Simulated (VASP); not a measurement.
Wanted: the native input for a VASP 6.6.1 run.

```
Task                   : single point
Functional             : PBEsol
Dispersion             : D3(BJ)
Potentials or basis    : VASP PAW PBE potentials, release 64 (Rb_sv, Cl)
Cutoff                 : 500 eV
k mesh                 : 7 × 7 × 7
Occupations            : fermi-dirac, width 0.05 eV
Spin                   : no spin polarisation
Dipole correction      : no
Further INCAR settings : ALGO = Normal; EDIFF = 1e-06; NBANDS = 15
```

The structure of RbCl lies in POSCAR:

```
RbCl
1.0
    0.0000000000      3.2297513325      3.2297513325
    3.2297513325      0.0000000000      3.2297513325
    3.2297513325      3.2297513325      0.0000000000
Rb Cl
1 1
Direct
    0.0000000000      0.0000000000      0.0000000000
    0.5000000000      0.5000000000      0.5000000000
```

This cell differs from its parent crystal: volume scaled by 0.96.

The input as run:

INCAR

```
SYSTEM = RbCl
  PREC = Accurate
  ENCUT = 500
  EDIFF = 1E-6
  ISMEAR = -1
  SIGMA = 0.05
  LREAL = .False.
  LASPH = .True.
  NELM = 120
  ALGO = Normal
  ISIF = 2
  LWAVE = .False.
  LCHARG = .False.
  GGA = PS
  IVDW = 12
  NBANDS = 15
  GGA_COMPAT = .False.
```

KPOINTS

```
Automatic mesh
0
Gamma
  7 7 7
  0 0 0
```

Potentials or basis: VASP PAW PBE potentials, release 64 (Rb_sv, Cl).

Run with:

```sh
$ cat potpaw_PBE.64/Rb_sv/POTCAR potpaw_PBE.64/Cl/POTCAR > POTCAR
$ mpirun -np 1 vasp_std > vasp.out
```

Results of the run:

| Property | Result |
| --- | --- |
| Pressure | -0.3 GPa |
| Band gap on the k mesh | 5.01 eV, direct |
| Dispersion energy per atom | -0.200 eV |

Caveat: the PAW data sets were made with another functional, which shifts forces and pressure a little.

It took 50 s on 1 thread of AMD EPYC 7R13, on a shared host, peak memory 0.18 GiB.
